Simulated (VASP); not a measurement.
Set up this calculation in VASP 6.6.1, as the native input.

```
Task                   : electric field gradients
Functional             : PBE
Potentials or basis    : VASP PAW PBE potentials, release 64 (Te)
Cutoff                 : 520 eV
k mesh                 : 14 × 14 × 14
Occupations            : fermi-dirac, width 0.05 eV
Spin                   : no spin polarisation
Dipole correction      : no
Further INCAR settings : ALGO = Normal; EDIFF = 1e-08; NBANDS = 9
```

The structure of Te lies in POSCAR:

```
Te
1.0
    0.0000000000      2.4644862337      2.4644862337
    2.4644862337      0.0000000000      2.4644862337
    2.4644862337      2.4644862337      0.0000000000
Te
1
Direct
    0.0000000000      0.0000000000      0.0000000000
```

This isn't the form of Te at room conditions, which is trigonal, of chains.

One way to write it, as run:

INCAR

```
ALGO = Normal
EDIFF = 1E-8
ENCUT = 520
GGA = PE
ISIF = 2
ISMEAR = -1
LASPH = T
LCHARG = F
LEFG = T
LREAL = F
LWAVE = F
NBANDS = 9
NELM = 80
PREC = Accurate
SIGMA = 0.05
```

KPOINTS

```
k-points
0
Gamma
  14 14 14
```

Potentials or basis: VASP PAW PBE potentials, release 64 (Te).

Command:

```sh
$ cat potpaw_PBE.64/Te/POTCAR > POTCAR
$ mpirun -np 1 vasp_std > vasp.out
```

Results of the run:

```
Pressure                                : -2.7 GPa
Band gap on the k mesh                  : zero (bands 3 and 4 overlap by 4.61 eV)
Largest electric field gradient by atom : zero within the noise of the run
```

Caveat: spin-orbit coupling is left out, which moves the levels of the heavy elements.

Wall time 50 s on 1 thread of Intel Xeon 8259CL (shared host), peak memory 0.17 GiB.
